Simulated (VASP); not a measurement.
BeS:

```
Be S
1.0
     0.00000    2.31730    2.31730
     2.31730    0.00000    2.31730
     2.31730    2.31730    0.00000
Be S
1 1
Cartesian
  0.0000 0.0000 0.0000
  2.3173 2.3173 2.3173
```

Base run:

```yaml
Program: VASP 6.6.1
Functional: PBE
Potentials_or_basis: VASP PAW PBE potentials, release 64 (Be, S)
Cutoff: 600 eV
k_mesh: 6 × 6 × 6
Occupations: gaussian, width 0.01 eV
Spin: no spin polarisation
```

Its results: band gap on the k mesh 0.98 eV, indirect (least direct gap 4.14 eV); pressure -0.2 GPa.

Problem. The run is repeated on the same cell with these changes: k mesh from 6 × 6 × 6 to 4 × 4 × 4. What comes out?

Solution. Band gap on the k mesh 1.24 eV, indirect (least direct gap 4.12 eV); pressure 1.1 GPa.

Caveats: some runs use coarse meshes.

A k mesh can miss the band edges.

Time and hardware: of two timed runs behind this (PBE single point; inputs of 2 atoms), the shorter took 8.7 s of wall time and the longer 13 s, on one MPI rank of Intel Xeon 8259CL. The hosts were shared with other jobs.
